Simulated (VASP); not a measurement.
# SiS2 in VASP: notebook

Runs on SiS2. Level: PBE. Tasks: single point.

Everything below comes from runs of VASP 6.6.1. Logs are shortened: lines on timing, memory, paths and dates and some standing lists are left out, and cuts for length are marked.

**1. The cell of the first run**

The cell holds a slab with vacuum, 3 atoms: a = 3.288 Å, b = 3.288 Å, c = 28.983 Å, α = 90.00°, β = 90.00°, γ = 120.00°.

**2. Single point, PBE**

File INCAR:

```
PREC = Accurate
ENCUT = 400
EDIFF = 1E-6
ISMEAR = 1
SIGMA = 0.05
LREAL = False
LASPH = True
NELM = 120
ALGO = Normal
ISIF = 2
LWAVE = False
LCHARG = True
LDIPOL = True
IDIPOL = 3
DIPOL = 0.5 0.5 0.311
GGA = PE
LELF = True
LVHAR = True
LVACPOTAV = True
NBANDS = 15
GGA_COMPAT = False
NELMDL = -8
```

File KPOINTS:

```
regular mesh
0
Gamma
  6 6 1
```

File POSCAR:

```
SiS2
1.0
    3.2881835112      0.0000000000      0.0000000000
   -1.6440917556      2.8476504530      0.0000000000
    0.0000000000      0.0000000000     28.9831125280
Si S
1 2
Direct
    0.0000000000      0.0000000000      0.3105256549
    0.3333333333      0.6666666667      0.3557662750
    0.6666666667      0.3333333333      0.2652850348
```

Potentials or basis: VASP PAW PBE potentials, release 64 (Si, S).

Started as:

```console
> cat potpaw_PBE.64/Si/POTCAR potpaw_PBE.64/S/POTCAR > POTCAR
> mpirun -np 1 vasp_std > vasp.out
```

OUTCAR:

```text
PREC = Accurate
   ENCUT = 400
   EDIFF = 1E-6
   ISMEAR = 1
   LREAL = False
   LASPH = True
   NELM = 120
   ISIF = 2
   GGA = PE
   NELMDL = -8

 ion  position               nearest neighbor table
   1  0.000  0.000  0.311-   3 2.31   2 2.31   3 2.31   2 2.31   3 2.31   2 2.31
   2  0.333  0.667  0.356-   1 2.31   1 2.31   1 2.31
   3  0.667  0.333  0.265-   1 2.31   1 2.31   1 2.31

  LATTYP: Found a hexagonal cell.
 ALAT       =     3.2881835112
 C/A-ratio  =     8.8143232971

  Lattice vectors:

 A1 = (   3.2881835112,   0.0000000000,   0.0000000000)
 A2 = (  -1.6440917556,   2.8476504530,   0.0000000000)
 A3 = (   0.0000000000,   0.0000000000,  28.9831125280)

Analysis of symmetry for initial positions (statically):
=====================================================================
 Subroutine PRICEL returns:
 Original cell was already a primitive cell.

 Routine SETGRP: Setting up the symmetry group for a
 hexagonal supercell.

 Subroutine GETGRP returns: Found 12 space group operations
 (whereof  6 operations were pure point group operations)
 out of a pool of 24 trial point group operations.

The static configuration has the point symmetry C_3v.
 The point group associated with its full space group is D_3d.

Analysis of symmetry for dynamics (positions and initial velocities):
=====================================================================
 Subroutine PRICEL returns:
 Original cell was already a primitive cell.

 Routine SETGRP: Setting up the symmetry group for a
 hexagonal supercell.

 Subroutine GETGRP returns: Found 12 space group operations
 (whereof  6 operations were pure point group operations)
 out of a pool of 24 trial point group operations.

The dynamic configuration has the point symmetry C_3v.
 The point group associated with its full space group is D_3d.

 Subroutine INISYM returns: Found 12 space group operations
 (whereof  6 operations are pure point group operations),
 and found     1 'primitive' translations

----------------------------------------------------------------------------------------

                                     Primitive cell

  volume of cell :     271.3862

  direct lattice vectors                    reciprocal lattice vectors
     3.288183511  0.000000000  0.000000000     0.304119279  0.175583348  0.000000000
    -1.644091756  2.847650453  0.000000000     0.000000000  0.351166696  0.000000000
     0.000000000  0.000000000 28.983112528     0.000000000  0.000000000  0.034502851

  length of vectors
     3.288183511  3.288183511 28.983112528     0.351166696  0.351166696  0.034502851

  position of ions in fractional coordinates (direct lattice)
     0.000000000  0.000000000  0.310525655
     0.333333333  0.666666667  0.355766275
     0.666666667  0.333333333  0.265285035

  ion indices of the primitive-cell ions
   primitive index   ion index
                 1           1
                 2           2
                 3           3

----------------------------------------------------------------------------------------

 KPOINTS: regular mesh

Automatic generation of k-mesh.
 Grid dimensions read from file:
 generate k-points for:    6    6    1

 Generating k-lattice:

  Cartesian coordinates                     Fractional coordinates (reciprocal lattice)
     0.050686547  0.029263891  0.000000000     0.166666667  0.000000000  0.000000000
     0.000000000  0.058527783  0.000000000     0.000000000  0.166666667  0.000000000
     0.000000000  0.000000000  0.034502851     0.000000000  0.000000000  1.000000000

  Length of vectors
     0.058527783  0.058527783  0.034502851

  Shift w.r.t. Gamma in fractional coordinates (k-lattice)
     0.000000000  0.000000000  0.000000000

 Subroutine IBZKPT returns following result:
 ===========================================

 Found      7 irreducible k-points:

 Following reciprocal coordinates:
            Coordinates               Weight
  0.000000  0.000000  0.000000      1.000000
  0.166667  0.000000  0.000000      6.000000
  0.333333  0.000000  0.000000      6.000000
  0.500000 -0.000000  0.000000      3.000000
  0.166667  0.166667  0.000000      6.000000
  0.333333  0.166667  0.000000     12.000000
  0.333333  0.333333  0.000000      2.000000
   k-points           NKPTS =      7   k-points in BZ     NKDIM =      7   number of bands    NBANDS=     15
   number of dos      NEDOS =    301   number of ions     NIONS =      3
   total plane-waves  NPLWV = 110592
   dimension x,y,z NGX =    24 NGY =   24 NGZ =  192
   dimension x,y,z NGXF=    48 NGYF=   48 NGZF=  384
   ions per type =               1   2
   NGX,Y,Z   is equivalent  to a cutoff of  12.13, 12.13, 11.01 a.u.
   NGXF,Y,Z  is equivalent  to a cutoff of  24.27, 24.27, 22.03 a.u.
 SYSTEM =  unknown system
   PREC   = accura    normal or accurate (medium, high low for compatibility)
   ISTART =      0    job   : 0-new  1-cont  2-samecut
   ICHARG =      2    charge: 1-file 2-atom 10-const
   ISPIN  =      1    spin polarized calculation?
   LNONCOLLINEAR =      F non collinear calculations
   LSORBIT =      F    spin-orbit coupling
   LASPH  =      T    aspherical Exc in radial PAW
   ENCUT  =  400.0 eV  29.40 Ry    5.42 a.u.   5.36  5.36 47.26*2*pi/ulx,y,z
   NELM   =    120;   NELMIN=  2; NELMDL= -8     # of ELM steps
   EDIFF  = 0.1E-05   stopping-criterion for ELM
   LREAL  =      F    real-space projection
   EDIFFG = 0.1E-04   stopping-criterion for IOM
   NSW    =      0    number of steps for IOM
   IBRION =     -1    ionic relax: 0-MD 1-quasi-New 2-CG
   NFREE  =      0    steps in history (QN), initial steepest desc. (CG)
   ISIF   =      2    stress and relaxation
   ISYM   =      2    0-nonsym 1-usesym 2-fastsym
   POTIM  = 0.5000    time-step for ionic-motion
   TEBEG  =    0.0;   TEEND  =   0.0 temperature during run
   PSTRESS=    0.0 pullay stress
   NELECT =      16.0000    total number of electrons
   NUPDOWN=      -1.0000    fix difference up-down
   EMIN   =  10.00;   EMAX   =-10.00  energy-range for DOS
   EFERMI =   0.00;   METHOD = LEGACY
   ISMEAR =     1;   SIGMA  =   0.05  broadening in eV -4-tet -1-fermi 0-gaus
   EFERMI_NEDOS =   21; number of points for ismear=-14 and -15
   IALGO  =     38    algorithm
   IMIX   =      4    mixing-type and parameters
     AMIX     =   0.40;   BMIX     =  1.00
     AMIX_MAG =   1.60;   BMIX_MAG =  1.00
  volume/ion in A,a.u.               =      90.46       610.47
  Fermi-wavevector in a.u.,A,eV,Ry     =   0.637165  1.204068  5.523691  0.405980
  Thomas-Fermi vector in A             =   1.702080
   LORBIT       =      0    0 simple, 1 ext, 2 COOP (PROOUT), +10 PAW based schemes
   GGA     = PE    functional components
   LHFCALC =     F    Hartree Fock is set to
   AEXX    =    0.0000 exact exchange contribution
   IVDW    =     0    specifies the selected vdW correction
   LEPSILON=     F    determine dielectric tensor
   LRPA    =     F    only Hartree local field effects (RPA)
 non-spin polarized calculation
 Methfessel and Paxton  Order N= 1 SIGMA  =   0.05
  energy-cutoff  :      400.00
  volume of cell :      271.39
 maximum number of plane-waves:      5003
 NGX is ok and might be reduce to    24
   NGX = 11   NGY = 11   NGZ = 95

 dipolmoment           0.000000      0.000000     -0.000008 electrons x Angstroem

 number of electron      15.9999997 magnetization

 dipolmoment           0.000000      0.000000      0.000001 electrons x Angstroem

 Free energy of the ion-electron system (eV)
  ---------------------------------------------------
  ext. energy  EPLUGINS =         0.00000000
  ---------------------------------------------------
  free energy    TOTEN  =       -15.30407503 eV

  energy without entropy =      -15.30455819  energy(sigma->0) =      -15.30423608

 E-fermi :  -4.1161     XC(G=0):  -2.3115

 val. band max:       -4.1581799879   @ k =   0.1667   0.0000   0.0000
 cond. band min:      -2.7229090206   @ k =   0.5000  -0.0000   0.0000
 fundamental gap:      1.4352709673
 Fermi energy:        -4.1160858771

 k-point     1 :       0.0000    0.0000    0.0000
  band No.  band energies     occupation
      1     -19.4433      2.00000
      2     -16.7840      2.00000
      3      -9.5550      2.00000
      4      -5.2465      2.00000
      5      -4.6104      2.00000
      6      -4.6104      2.00000
      7      -4.5385      2.00000
      8      -4.5385      2.00000
      9      -0.1780      0.00000
     10       0.4371      0.00000
     11       1.0981      0.00000
     12       1.0981      0.00000
     13       1.7190      0.00000
     14       1.9643      0.00000
     15       2.3609      0.00000

 k-point     2 :       0.1667    0.0000    0.0000
  band No.  band energies     occupation
      1     -19.0312      2.00000
      2     -16.5046      2.00000
      3      -9.4249      2.00000
      4      -7.2300      2.00000
      5      -5.7892      2.00000
      6      -5.6828      2.00000
      7      -5.0830      2.00000
      8      -4.1582      2.00000
      9      -0.4333      0.00000
     10       1.3804      0.00000
     11       1.8571      0.00000
     12       2.0967      0.00000
     13       2.1916      0.00000
     14       2.8147      0.00000
     15       2.9225      0.00000

 k-point     3 :       0.3333    0.0000    0.0000
  band No.  band energies     occupation
      1     -17.8747      2.00000
      2     -15.9339      2.00000
      3     -10.7735      2.00000
      4      -9.0201      2.00000
      5      -7.0352      2.00000
      6      -6.7948      2.00000
      7      -4.9702      2.00000
      8      -4.5228      2.00000
      9      -2.0071      0.00000
     10       1.2185      0.00000
     11       1.6341      0.00000
     12       2.8362      0.00000
     13       3.2438      0.00000
     14       3.7906      0.00000
     15       4.3330      0.00000

 k-point     4 :       0.5000   -0.0000    0.0000
  band No.  band energies     occupation
      1     -16.6359      2.00000
      2     -16.0751      2.00000
      3     -11.9421      2.00000
      4      -9.9007      2.00000
      5      -7.1593      2.00000
      6      -6.6755      2.00000
      7      -5.1787      2.00000
      8      -4.7420      2.00000
      9      -2.7229      0.00000
     10       1.0434      0.00000
     11       1.2706      0.00000
     12       2.5274      0.00000
     13       2.9417      0.00000
     14       6.0257      0.00000
     15       6.0550      0.00000

 k-point     5 :       0.1667    0.1667    0.0000
  band No.  band energies     occupation
      1     -18.2425      2.00000
      2     -16.0553      2.00000
      3      -9.9327      2.00000
      4      -8.5525      2.00000
      5      -7.9197      2.00000
      6      -5.8601      2.00000
      7      -5.5328      2.00000
      8      -4.6460      2.00000
      9      -0.4113      0.00000
     10       1.5032      0.00000
     11       2.2662      0.00000
     12       2.7681      0.00000
     13       3.0038      0.00000
     14       3.5836      0.00000
     15       3.8478      0.00000

 k-point     6 :       0.3333    0.1667    0.0000
  band No.  band energies     occupation
      1     -16.8998      2.00000
      2     -15.7683      2.00000
      3     -11.6827      2.00000
      4      -9.5328      2.00000
      5      -8.2419      2.00000
      6      -7.0983      2.00000
      7      -5.6021      2.00000
      8      -4.7703      2.00000
      9      -1.1643      0.00000
     10       1.8629      0.00000
     11       2.0332      0.00000
     12       2.8336      0.00000
     13       3.3673      0.00000
     14       5.0993      0.00000
     15       5.3407      0.00000

 k-point     7 :       0.3333    0.3333    0.0000
  band No.  band energies     occupation
      1     -15.9550      2.00000
      2     -15.9550      2.00000
      3     -12.2861      2.00000
      4      -8.9968      2.00000
      5      -8.9968      2.00000
      6      -8.4999      2.00000
      7      -5.1738      2.00000
      8      -5.1738      2.00000
      9      -0.8983      0.00000
     10       2.5080      0.00000
     11       2.5080      0.00000
     12       3.8216      0.00000
     13       4.8880      0.00000
     14       5.3407      0.00000
     15       5.3407      0.00000

------------------------ aborting loop because EDIFF is reached ----------------------------------------

  FORCE on cell =-STRESS in cart. coord.  units (eV):
  Direction    XX          YY          ZZ          XY          YZ          ZX
  --------------------------------------------------------------------------------------
  -------------------------------------------------------------------------------------
  Total        0.4680532      0.4680532      0.5060760      0.0000000      0.0000000      0.0000000
  in kB        2.7632364      2.7632364      2.9877110      0.0000000      0.0000000      0.0000000
  external PRESSURE =       2.8380613 kB  Pullay stress =       0.0000000 kB

 VOLUME and BASIS-vectors are now :
 -----------------------------------------------------------------------------
  energy-cutoff  :      400.00
  volume of cell :      271.39
      direct lattice vectors                 reciprocal lattice vectors
     3.288183511  0.000000000  0.000000000     0.304119279  0.175583348  0.000000000
    -1.644091756  2.847650453  0.000000000     0.000000000  0.351166696  0.000000000
     0.000000000  0.000000000 28.983112528     0.000000000  0.000000000  0.034502851

 POSITION                                       TOTAL-FORCE (eV/Angst)
 -----------------------------------------------------------------------------------
      0.00000      0.00000      9.00000         0.000000      0.000000      0.000000
     -0.00000      1.89843     10.31121        -0.000000      0.000000      0.200120
      1.64409      0.94922      7.68879         0.000000     -0.000000     -0.200120
 -----------------------------------------------------------------------------------
    total drift:                                0.000000      0.000000     -0.000025

  FREE ENERGIE OF THE ION-ELECTRON SYSTEM (eV)
  ---------------------------------------------------
  free  energy   TOTEN  =       -15.3040750273 eV

  energy  without entropy=      -15.3045581860  energy(sigma->0) =      -15.30423608

 vacuum level on the upper side and lower side of the slab         2.306         2.306
```

Wall time 49 s (1 thread of Intel Xeon 8481C, shared host); peak memory 0.3 GiB.

Results:

* Free energy: -15.3041 eV
* Largest force: 0.200 eV/Å
* Band gap on the k mesh: 1.44 eV (least direct gap 2.02 eV)

Forces in eV/Å, atoms in the order of the input:
```
Si   0.000  0.000  0.000
S    0.000  0.000  0.200
S    0.000  0.000 -0.200
```

**3. Single point, PBE**

File INCAR:

```
ALGO     = Normal         # electronic algorithm
DIPOL    = 0.5 0.5 0.311
EDIFF    = 1E-6           # SCF threshold, eV
ENCUT    = 400            # plane-wave cutoff, eV
GGA      = PE             # functional
GGA_COMPAT= False        
IDIPOL   = 3            
ISIF     = 2              # what is computed and relaxed
ISMEAR   = 1              # smearing method
LASPH    = True           # aspherical terms in the spheres
LCHARG   = True           # write CHGCAR
LDIPOL   = True         
LELF     = True           # ELF
LREAL    = False          # projectors in reciprocal space
LVACPOTAV= True         
LVHAR    = True         
LWAVE    = False          # write WAVECAR
NBANDS   = 15             # bands
NELM     = 120            # most SCF steps
NELMDL   = -8           
PREC     = Accurate       # precision mode
SIGMA    = 0.001          # smearing width, eV
```

File KPOINTS:

```
k-points
0
Gamma
  6 6 1
```

POSCAR is that of step 2.

Potentials or basis: VASP PAW PBE potentials, release 64 (Si, S).

Started as:

```console
> cat potpaw_PBE.64/Si/POTCAR potpaw_PBE.64/S/POTCAR > POTCAR
> mpirun -np 1 vasp_std > vasp.out
```

Run time: 54 s. Hardware: 1 thread of Intel Xeon (Emerald Rapids), shared host; peak memory 0.3 GiB.

The run converged. Its results:

* Free energy: -15.3046 eV
* Largest force: 0.200 eV/Å
* Band gap on the k mesh: 1.44 eV (least direct gap 2.02 eV)

Forces in eV/Å, atoms in the order of the input:
```
Si   0.000  0.000  0.000
S    0.000  0.000  0.200
S    0.000  0.000 -0.200
```

Levels at points of the mesh, in eV from the valence-band top:
| k point | band 6 | band 7 | band 8 | band 9 | band 10 | band 11 |
| --- | --- | --- | --- | --- | --- | --- |
| (0.00, 0.00, 0.00) | -0.45 | -0.38 | -0.38 | 3.98 | 4.60 | 5.26 |
| (0.50, 0.00, 0.00) | -2.52 | -1.02 | -0.58 | 1.44 | 5.20 | 5.43 |

**4. Single point, PBE**

File INCAR:

```
SYSTEM = SiS2
PREC = Accurate ; ENCUT = 400
EDIFF = 1E-6 ; ISMEAR = 1
SIGMA = 0.001 ; LREAL = .FALSE.
LASPH = .TRUE. ; NELM = 120
ALGO = Normal ; ISIF = 2
LWAVE = .FALSE. ; LCHARG = .TRUE.
LDIPOL = .TRUE. ; IDIPOL = 3
DIPOL = 0.5 0.5 0.311 ; GGA = PE
LELF = .TRUE. ; LVHAR = .TRUE.
LVACPOTAV = .TRUE. ; NBANDS = 15
GGA_COMPAT = .FALSE. ; NELMDL = -8
```

File KPOINTS:

```
Automatic mesh
0
G
  6 6 1
  0 0 0
```

POSCAR is that of step 3.

Started as:

```console
> cat potpaw_PBE.64/Si/POTCAR potpaw_PBE.64/S/POTCAR > POTCAR
> mpirun -np 1 vasp_std > vasp.out
```

It used 61 s of CPU time on 1 thread of Intel Xeon 8481C, on a shared host.

Results (log left out):

```yaml
Free_energy: -15.3046 eV
Largest_force: 0.200 eV/Å
Band_gap_on_the_k_mesh: 1.44 eV (least direct gap 2.02 eV)
```

Forces in eV/Å, atoms in the order of the input:
```
Si   0.000  0.000  0.000
S    0.000  0.000  0.200
S    0.000  0.000 -0.200
```

Levels at points of the mesh, in eV from the valence-band top:
```
           k point  band 6  band 7  band 8  band 9  band 10  band 11
(0.00, 0.00, 0.00)   -0.45   -0.38   -0.38    3.98     4.60     5.26
(0.50, 0.00, 0.00)   -2.52   -1.02   -0.58    1.44     5.20     5.43
```

**5. Single point, PBE**

File INCAR:

```
  ALGO = Normal
  DIPOL = 0.5 0.5 0.311
  EDIFF = 1E-6
  ENCUT = 400
  GGA = PE
  GGA_COMPAT = False
  IDIPOL = 3
  ISIF = 2
  ISMEAR = 0
  LASPH = True
  LCHARG = False
  LDIPOL = True
  LREAL = False
  LWAVE = False
  NBANDS = 15
  NELM = 120
  NELMDL = -8
  PREC = Accurate
  SIGMA = 0.01
```

File KPOINTS:

```
k-points
0
Gamma
  6 6 1
```

POSCAR is that of step 4.

Started as:

```console
> cat potpaw_PBE.64/Si/POTCAR potpaw_PBE.64/S/POTCAR > POTCAR
> mpirun -np 1 vasp_std > vasp.out
```

It took 30 s on 1 thread of Intel Xeon 8481C, shared host; peak memory 0.31 GiB.

Results (log left out):

| Property | Result |
| --- | --- |
| Free energy | -15.3046 eV |
| Largest force | 0.200 eV/Å |
| Band gap on the k mesh | 1.44 eV (least direct gap 2.02 eV) |

Forces in eV/Å, atoms in the order of the input:
```
Si   0.000  0.000  0.000
S    0.000  0.000  0.200
S    0.000  0.000 -0.200
```

Levels at points of the mesh, in eV from the valence-band top:
```tsv
k point	band 6	band 7	band 8	band 9	band 10	band 11
(0.00, 0.00, 0.00)	-0.45	-0.38	-0.38	3.98	4.60	5.26
(0.50, 0.00, 0.00)	-2.52	-1.02	-0.58	1.44	5.20	5.43
```

**6. The runs side by side**

| smearing | gap on the mesh (eV) | largest force (eV/Å) |
| --- | --- | --- |
| methfessel-paxton 0.05 eV | 1.44 | 0.20 |
| methfessel-paxton 0.001 eV | 1.44 | 0.20 |
| gaussian 0.01 eV | 1.44 | 0.20 |

Alike in all rows: task single point; level PBE; potentials or basis VASP PAW PBE potentials, release 64 (Si, S); no spin polarisation; cell as given; k mesh 6 × 6 × 1; cutoff (eV) 400.

Absolute energies hang on the potentials; compare differences alone.
